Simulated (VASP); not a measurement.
# Ni in VASP: notebook

Ni is run at these levels: PBE; tasks: single point.

Everything below comes from runs of VASP 6.6.1. Logs are shortened: lines on timing, memory, paths and dates and some standing lists are left out, and cuts for length are marked.

## 1. The cell of the first run

The cell holds a slab with vacuum, 4 atoms: a = 2.488 Å, b = 3.519 Å, c = 10.524 Å, α = 90.00°, β = 90.00°, γ = 90.00°.

## 2. Single point, PBE, collinear spin, ferromagnetic start

INCAR

```
SYSTEM = Ni
  PREC = Accurate
  ENCUT = 520
  EDIFF = 1E-7
  ISMEAR = -1
  SIGMA = 0.05
  LREAL = .FALSE.
  LASPH = .TRUE.
  NELM = 150
  ALGO = Normal
  ISIF = 2
  LWAVE = .FALSE.
  LCHARG = .TRUE.
  ISPIN = 2
  MAGMOM = 1 1 1 1
  LORBIT = 11
  LMAXMIX = 4
  LDIPOL = .TRUE.
  IDIPOL = 3
  DIPOL = 0.5 0.5 0.500
  GGA = PE
  LELF = .TRUE.
  LVHAR = .TRUE.
  LVACPOTAV = .TRUE.
  NBANDS = 32
```

KPOINTS

```
Automatic mesh
0
G
  15 10 1
  0 0 0
```

POSCAR

```
Ni
1.0
    2.4880369258      0.0000000000      0.0000000000
    0.0000000000      3.5186155641      0.0000000000
    0.0000000000      0.0000000000     10.5236000000
Ni
4
Direct
    0.2500000000      0.2500000000      0.3325859843
    0.7500000000      0.7500000000      0.4372010976
    0.2500000000      0.2500000000      0.5627991799
    0.7500000000      0.7500000000      0.6674140157
```

Potentials or basis: VASP PAW PBE potentials, release 64 (Ni).

Run with:

```sh
cat potpaw_PBE.64/Ni/POTCAR > POTCAR
mpirun -np 1 vasp_std > vasp.out
```

OUTCAR:

```text
SYSTEM = Ni
   PREC = Accurate
   ENCUT = 520
   EDIFF = 1E-7
   ISMEAR = -1
   LREAL = .FALSE.
   LASPH = .TRUE.
   NELM = 150
   ISIF = 2
   ISPIN = 2
   LORBIT = 11
   GGA = PE

 ion  position               nearest neighbor table
   1  0.250  0.250  0.333-   2 2.42   2 2.42   2 2.42   2 2.42   3 2.42
   2  0.750  0.750  0.437-   1 2.42   1 2.42   1 2.42   1 2.42   4 2.42   3 2.53   3 2.53   3 2.53
                             3 2.53
   3  0.250  0.250  0.563-   4 2.42   4 2.42   4 2.42   4 2.42   1 2.42   2 2.53   2 2.53   2 2.53
                             2 2.53
   4  0.750  0.750  0.667-   3 2.42   3 2.42   3 2.42   3 2.42   2 2.42

  LATTYP: Found a simple orthorhombic cell.
 ALAT       =     2.4880369258
 B/A-ratio  =     1.4142135624
 C/A-ratio  =     4.2296799902

  Lattice vectors:

 A1 = (   2.4880369258,   0.0000000000,   0.0000000000)
 A2 = (   0.0000000000,   3.5186155641,   0.0000000000)
 A3 = (   0.0000000000,   0.0000000000,  10.5236000000)

Analysis of symmetry for initial positions (statically):
=====================================================================
 Subroutine PRICEL returns:
 Original cell was already a primitive cell.

 Routine SETGRP: Setting up the symmetry group for a
 simple orthorhombic supercell.

 Subroutine GETGRP returns: Found  8 space group operations
 (whereof  2 operations were pure point group operations)
 out of a pool of  8 trial point group operations.

The static configuration has the point symmetry S_2 .
 The point group associated with its full space group is D_2h.

Analysis of symmetry for dynamics (positions and initial velocities):
=====================================================================
 Subroutine PRICEL returns:
 Original cell was already a primitive cell.

 Routine SETGRP: Setting up the symmetry group for a
 simple orthorhombic supercell.

 Subroutine GETGRP returns: Found  8 space group operations
 (whereof  2 operations were pure point group operations)
 out of a pool of  8 trial point group operations.

The dynamic configuration has the point symmetry S_2 .
 The point group associated with its full space group is D_2h.

Analysis of structural, dynamic, and magnetic symmetry:
=====================================================================
 Subroutine PRICEL returns:
 Original cell was already a primitive cell.

 Routine SETGRP: Setting up the symmetry group for a
 simple orthorhombic supercell.

 Subroutine GETGRP returns: Found  8 space group operations
 (whereof  2 operations were pure point group operations)
 out of a pool of  8 trial point group operations.

The overall configuration has the point symmetry S_2 .
 The point group associated with its full space group is D_2h.

 Subroutine INISYM returns: Found  8 space group operations
 (whereof  2 operations are pure point group operations),
 and found     1 'primitive' translations

----------------------------------------------------------------------------------------

                                     Primitive cell

  volume of cell :      92.1283

  direct lattice vectors                    reciprocal lattice vectors
     2.488036926  0.000000000  0.000000000     0.401923295  0.000000000  0.000000000
     0.000000000  3.518615564  0.000000000     0.000000000  0.284202688  0.000000000
     0.000000000  0.000000000 10.523600000     0.000000000  0.000000000  0.095024516

  length of vectors
     2.488036926  3.518615564 10.523600000     0.401923295  0.284202688  0.095024516

  position of ions in fractional coordinates (direct lattice)
     0.250000000  0.250000000  0.332585984
     0.750000000  0.750000000  0.437201098
     0.250000000  0.250000000  0.562799180
     0.750000000  0.750000000  0.667414016

  ion indices of the primitive-cell ions
   primitive index   ion index
                 1           1
                 2           2
                 3           3
                 4           4

----------------------------------------------------------------------------------------

 KPOINTS: Automatic mesh

Automatic generation of k-mesh.
 Grid dimensions read from file:
 generate k-points for:   15   10    1

 Generating k-lattice:

  Cartesian coordinates                     Fractional coordinates (reciprocal lattice)
     0.026794886  0.000000000  0.000000000     0.066666667  0.000000000  0.000000000
     0.000000000  0.028420269  0.000000000     0.000000000  0.100000000  0.000000000
     0.000000000  0.000000000  0.095024516     0.000000000  0.000000000  1.000000000

  Length of vectors
     0.026794886  0.028420269  0.095024516

  Shift w.r.t. Gamma in fractional coordinates (k-lattice)
     0.000000000  0.000000000  0.000000000

 Subroutine IBZKPT returns following result:
 ===========================================

 Found     48 irreducible k-points:

 Following reciprocal coordinates:
            Coordinates               Weight
  0.000000  0.000000  0.000000      1.000000
  0.066667  0.000000  0.000000      2.000000
  0.133333  0.000000  0.000000      2.000000
  0.200000  0.000000  0.000000      2.000000
  0.266667  0.000000  0.000000      2.000000
  0.333333  0.000000  0.000000      2.000000
[... 16 lines left out ...]
  0.400000  0.200000  0.000000      4.000000
  0.466667  0.200000  0.000000      4.000000
 [... further k-points ...]
   k-points           NKPTS =     48   k-points in BZ     NKDIM =     48   number of bands    NBANDS=     32
   number of dos      NEDOS =    301   number of ions     NIONS =      4
   total plane-waves  NPLWV =  44800
   dimension x,y,z NGX =    20 NGY =   28 NGZ =   80
   dimension x,y,z NGXF=    40 NGYF=   56 NGZF=  160
   ions per type =               4
   NGX,Y,Z   is equivalent  to a cutoff of  13.36, 13.23, 12.64 a.u.
   NGXF,Y,Z  is equivalent  to a cutoff of  26.73, 26.46, 25.28 a.u.
 SYSTEM =  Ni
   PREC   = accura    normal or accurate (medium, high low for compatibility)
   ISTART =      0    job   : 0-new  1-cont  2-samecut
   ICHARG =      2    charge: 1-file 2-atom 10-const
   ISPIN  =      2    spin polarized calculation?
   LNONCOLLINEAR =      F non collinear calculations
   LSORBIT =      F    spin-orbit coupling
   LASPH  =      T    aspherical Exc in radial PAW
   ENCUT  =  520.0 eV  38.22 Ry    6.18 a.u.   4.63  6.54 19.57*2*pi/ulx,y,z
   NELM   =    150;   NELMIN=  2; NELMDL= -5     # of ELM steps
   EDIFF  = 0.1E-06   stopping-criterion for ELM
   LREAL  =      F    real-space projection
   EDIFFG = 0.1E-05   stopping-criterion for IOM
   NSW    =      0    number of steps for IOM
   IBRION =     -1    ionic relax: 0-MD 1-quasi-New 2-CG
   NFREE  =      0    steps in history (QN), initial steepest desc. (CG)
   ISIF   =      2    stress and relaxation
   ISYM   =      2    0-nonsym 1-usesym 2-fastsym
   POTIM  = 0.5000    time-step for ionic-motion
   TEBEG  =    0.0;   TEEND  =   0.0 temperature during run
   PSTRESS=    0.0 pullay stress
   NELECT =      40.0000    total number of electrons
   NUPDOWN=      -1.0000    fix difference up-down
   EMIN   =  10.00;   EMAX   =-10.00  energy-range for DOS
   EFERMI =   0.00;   METHOD = LEGACY
   ISMEAR =    -1;   SIGMA  =   0.05  broadening in eV -4-tet -1-fermi 0-gaus
   EFERMI_NEDOS =   21; number of points for ismear=-14 and -15
   IALGO  =     38    algorithm
   IMIX   =      4    mixing-type and parameters
     AMIX     =   0.40;   BMIX     =  1.00
     AMIX_MAG =   1.60;   BMIX_MAG =  1.00
  volume/ion in A,a.u.               =      23.03       155.43
  Fermi-wavevector in a.u.,A,eV,Ry     =   1.239645  2.342588 20.908326  1.536719
  Thomas-Fermi vector in A             =   2.374119
   LORBIT       =     11    0 simple, 1 ext, 2 COOP (PROOUT), +10 PAW based schemes
   GGA     = PE    functional components
   LHFCALC =     F    Hartree Fock is set to
   AEXX    =    0.0000 exact exchange contribution
   IVDW    =     0    specifies the selected vdW correction
   LEPSILON=     F    determine dielectric tensor
   LRPA    =     F    only Hartree local field effects (RPA)
 spin polarized calculation
  energy-cutoff  :      520.00
  volume of cell :       92.13
 maximum number of plane-waves:      2510
 NGX is ok and might be reduce to    20

 number of electron      39.9999957 magnetization       2.8353448

 dipolmoment           0.000000      0.000000     -0.000010 electrons x Angstroem

 Free energy of the ion-electron system (eV)
  ---------------------------------------------------
  ext. energy  EPLUGINS =         0.00000000
  ---------------------------------------------------
  free energy    TOTEN  =       -19.39252206 eV

  energy without entropy =      -19.32267568  energy(sigma->0) =      -19.35759887

 E-fermi :   2.1951     XC(G=0):  -7.8606

 val. band max:        2.1944688411   @ k =   0.3333   0.2000   0.0000
 cond. band min:       2.1993400694   @ k =   0.4667   0.1000   0.0000
 fundamental gap:      0.0048712283
 Fermi energy:         2.1950876963

 spin component 1

 k-point     1 :       0.0000    0.0000    0.0000
  band No.  band energies     occupation
      1      -5.7551      1.00000
      2      -3.0847      1.00000
      3      -2.0253      1.00000
      4      -1.4729      1.00000
      5      -1.3387      1.00000
      6      -0.6533      1.00000
[... 829 lines left out ...]
     31      12.4873      0.00000
     32      13.8242      0.00000

 [... further k-points ...]

 spin component 2

 k-point     1 :       0.0000    0.0000    0.0000
  band No.  band energies     occupation
      1      -5.7764      1.00000
      2      -3.0131      1.00000
      3      -1.5545      1.00000
      4      -0.8321      1.00000
      5      -0.7707      1.00000
      6      -0.2104      1.00000
[... 829 lines left out ...]
     31      12.6203      0.00000
     32      13.9352      0.00000

 [... further k-points ...]

------------------------ aborting loop because EDIFF is reached ----------------------------------------

  FORCE on cell =-STRESS in cart. coord.  units (eV):
  Direction    XX          YY          ZZ          XY          YZ          ZX
  --------------------------------------------------------------------------------------
  -------------------------------------------------------------------------------------
  Total       -1.7804939     -1.2694394      0.0849305      0.0000000      0.0000000      0.0000000
  in kB      -30.9640733    -22.0764677      1.4770028      0.0000000      0.0000000      0.0000000
  external PRESSURE =     -17.1878461 kB  Pullay stress =       0.0000000 kB

 VOLUME and BASIS-vectors are now :
 -----------------------------------------------------------------------------
  energy-cutoff  :      520.00
  volume of cell :       92.13
      direct lattice vectors                 reciprocal lattice vectors
     2.488036926  0.000000000  0.000000000     0.401923295  0.000000000  0.000000000
     0.000000000  3.518615564  0.000000000     0.000000000  0.284202688  0.000000000
     0.000000000  0.000000000 10.523600000     0.000000000  0.000000000  0.095024516

 POSITION                                       TOTAL-FORCE (eV/Angst)
 -----------------------------------------------------------------------------------
      0.62201      0.87965      3.50000         0.000000     -0.000000     -0.003699
      1.86603      2.63896      4.60093         0.000000     -0.000000      0.007054
      0.62201      0.87965      5.92267         0.000000      0.000000     -0.007054
      1.86603      2.63896      7.02360         0.000000     -0.000000      0.003699
 -----------------------------------------------------------------------------------
    total drift:                               -0.000000      0.000000     -0.001777

  FREE ENERGIE OF THE ION-ELECTRON SYSTEM (eV)
  ---------------------------------------------------
  free  energy   TOTEN  =       -19.3925220634 eV

  energy  without entropy=      -19.3226756818  energy(sigma->0) =      -19.35759887

 total charge

# of ion       s       p       d       tot
------------------------------------------
    1        0.483   0.326   8.335   9.144
    2        0.501   0.481   8.311   9.293
    3        0.501   0.481   8.311   9.293
    4        0.483   0.326   8.335   9.144
--------------------------------------------------
tot          1.968   1.613  33.293  36.874

 magnetization (x)

# of ion       s       p       d       tot
------------------------------------------
    1        0.001  -0.018   0.780   0.762
    2       -0.008  -0.025   0.708   0.676
    3       -0.008  -0.025   0.708   0.676
    4        0.001  -0.018   0.780   0.762
--------------------------------------------------
tot         -0.014  -0.085   2.976   2.877
```

It took 2.6 min on 1 thread of Intel Xeon 6975P-C (Granite Rapids), shared host; peak memory 0.35 GiB.

What came out:

```
Free energy                                           : -19.3925 eV
Largest force                                         : 0.007 eV/Å
Net moment                                            : 2.84 μB per cell
Site moments                                          : Ni +0.76, +0.68 (each value once) μB
Valence electrons inside the program's atomic spheres : Ni 9.14, 9.29 (each value once)
```

Forces on the atoms (eV/Å):
```
Ni   0.000  0.000 -0.004
Ni   0.000  0.000  0.007
Ni   0.000  0.000 -0.007
Ni   0.000  0.000  0.004
```

## 3. Single point, PBE, collinear spin, ferromagnetic start

INCAR

```
  ALGO = Normal
  DIPOL = 0.5 0.5 0.500
  EDIFF = 1E-7
  ENCUT = 520
  GGA = PE
  IDIPOL = 3
  ISIF = 2
  ISMEAR = -1
  ISPIN = 2
  LASPH = True
  LCHARG = False
  LDIPOL = True
  LMAXMIX = 4
  LORBIT = 11
  LREAL = False
  LWAVE = False
  MAGMOM = 1 1 1 1
  NBANDS = 32
  NELM = 150
  PREC = Accurate
  SIGMA = 0.05
```

KPOINTS

```
k-points
0
Gamma
  15 10 1
```

POSCAR is that of step 2.

Potentials or basis: VASP PAW PBE potentials, release 64 (Ni).

Run with:

```sh
cat potpaw_PBE.64/Ni/POTCAR > POTCAR
mpirun -np 1 vasp_std > vasp.out
```

OUTCAR:

```text
EDIFF = 1E-7
   ENCUT = 520
   GGA = PE
   ISIF = 2
   ISMEAR = -1
   ISPIN = 2
   LASPH = True
   LORBIT = 11
   LREAL = False
   NELM = 150
   PREC = Accurate

 ion  position               nearest neighbor table
   1  0.250  0.250  0.333-   2 2.42   2 2.42   2 2.42   2 2.42   3 2.42
   2  0.750  0.750  0.437-   1 2.42   1 2.42   1 2.42   1 2.42   4 2.42   3 2.53   3 2.53   3 2.53
                             3 2.53
   3  0.250  0.250  0.563-   4 2.42   4 2.42   4 2.42   4 2.42   1 2.42   2 2.53   2 2.53   2 2.53
                             2 2.53
   4  0.750  0.750  0.667-   3 2.42   3 2.42   3 2.42   3 2.42   2 2.42

  LATTYP: Found a simple orthorhombic cell.
 ALAT       =     2.4880369258
 B/A-ratio  =     1.4142135624
 C/A-ratio  =     4.2296799902

  Lattice vectors:

 A1 = (   2.4880369258,   0.0000000000,   0.0000000000)
[... 1897 lines left out ...]
 vacuum level on the upper side and lower side of the slab       (xc-potential included)        -1.453        -1.453

  FORCE on cell =-STRESS in cart. coord.  units (eV):
  Direction    XX          YY          ZZ          XY          YZ          ZX
  --------------------------------------------------------------------------------------
  -------------------------------------------------------------------------------------
  Total       -1.7804939     -1.2694394      0.0849305      0.0000000      0.0000000      0.0000000
  in kB      -30.9640733    -22.0764677      1.4770028      0.0000000      0.0000000      0.0000000
  external PRESSURE =     -17.1878461 kB  Pullay stress =       0.0000000 kB

 VOLUME and BASIS-vectors are now :
 -----------------------------------------------------------------------------
  energy-cutoff  :      520.00
  volume of cell :       92.13
      direct lattice vectors                 reciprocal lattice vectors
     2.488036926  0.000000000  0.000000000     0.401923295  0.000000000  0.000000000
     0.000000000  3.518615564  0.000000000     0.000000000  0.284202688  0.000000000
     0.000000000  0.000000000 10.523600000     0.000000000  0.000000000  0.095024516

 POSITION                                       TOTAL-FORCE (eV/Angst)
 -----------------------------------------------------------------------------------
      0.62201      0.87965      3.50000         0.000000     -0.000000     -0.003699
      1.86603      2.63896      4.60093         0.000000     -0.000000      0.007054
      0.62201      0.87965      5.92267         0.000000      0.000000     -0.007054
      1.86603      2.63896      7.02360         0.000000     -0.000000      0.003699
 -----------------------------------------------------------------------------------
    total drift:                               -0.000000      0.000000     -0.001777

  FREE ENERGIE OF THE ION-ELECTRON SYSTEM (eV)
  ---------------------------------------------------
  free  energy   TOTEN  =       -19.3925220634 eV

  energy  without entropy=      -19.3226756818  energy(sigma->0) =      -19.35759887

 vacuum level on the upper side and lower side of the slab         5.238         5.238

 total charge

# of ion       s       p       d       tot
------------------------------------------
    1        0.483   0.326   8.335   9.144
    2        0.501   0.481   8.311   9.293
    3        0.501   0.481   8.311   9.293
    4        0.483   0.326   8.335   9.144
--------------------------------------------------
tot          1.968   1.613  33.293  36.874

 magnetization (x)

# of ion       s       p       d       tot
------------------------------------------
    1        0.001  -0.018   0.780   0.762
    2       -0.008  -0.025   0.708   0.676
    3       -0.008  -0.025   0.708   0.676
    4        0.001  -0.018   0.780   0.762
--------------------------------------------------
tot         -0.014  -0.085   2.976   2.877
```

stdout:

```text
POSCAR found type information on POSCAR Ni
 POSCAR found :  1 types and       4 ions
 scaLAPACK will be used
 LDA part: xc-table for (Slater+PW92), standard interpolation
 POSCAR, INCAR and KPOINTS ok, starting setup
 FFT: planning ... GRIDC
 FFT: planning ... GRID_SOFT
 FFT: planning ... GRID
 WAVECAR not read
 entering main loop
```

Wall time 8.4 min (1 thread of Intel Xeon 8481C, shared host); peak memory 0.36 GiB.

What came out:

```
Free energy                                           : -19.3925 eV
Largest force                                         : 0.007 eV/Å
Net moment                                            : 2.84 μB per cell
Site moments                                          : Ni +0.76, +0.68 (each value once) μB
Valence electrons inside the program's atomic spheres : Ni 9.14, 9.29 (each value once)
```

Forces in eV/Å, atoms in the order of the input:
```
Ni   0.000  0.000 -0.004
Ni   0.000  0.000  0.007
Ni   0.000  0.000 -0.007
Ni   0.000  0.000  0.004
```
